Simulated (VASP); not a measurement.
CrO2, 6 atoms in the cell. The structure is tetragonal, space group P4_2/mnm (No. 136). Conventional cell: a = 4.421 Å, b = 4.421 Å, c = 2.917 Å, α = 90.00°, β = 90.00°, γ = 90.00°. Within 2.5 Å of Cr (site symmetry mmm) lie 6 O at 1.88 to 1.92 Å. O (site symmetry m2m) has 3 Cr at 1.88 to 1.92 Å and 1 O at 2.49 Å within 2.5 Å. 

```yaml
Program: VASP 6.6.1
Task: single point
Functional: PBE
Potentials_or_basis: VASP PAW PBE potentials, release 64 (Cr_pv, O)
Cutoff: 520 eV
k_mesh: 6 × 6 × 9
Occupations: fermi-dirac, width 0.05 eV
Spin: collinear spin, ferrimagnetic start
Starting_moments: "[3.0, -1.5, 0.0, 0.0, 0.0, 0.0] μB"
Dipole_correction: no
Further_INCAR_settings: ALGO = Normal; EDIFF = 1e-06; NBANDS = 37
```

Potentials or basis: VASP PAW PBE potentials, release 64 (Cr_pv, O).

Command:

```bash
$ cat potpaw_PBE.64/Cr_pv/POTCAR potpaw_PBE.64/O/POTCAR > POTCAR
$ mpirun -np 1 vasp_std > vasp.out
```

Hardware: 1 thread of Intel(R) Xeon(R) 6975P-C (Granite Rapids) (shared host).

**Question.** How long does it take, and how much memory?

**Answer.** It took 5.1 min on 1 thread of Intel(R) Xeon(R) 6975P-C (Granite Rapids), on a shared host, peak memory 0.33 GiB. Counts: scf iterations 47, k points 65.
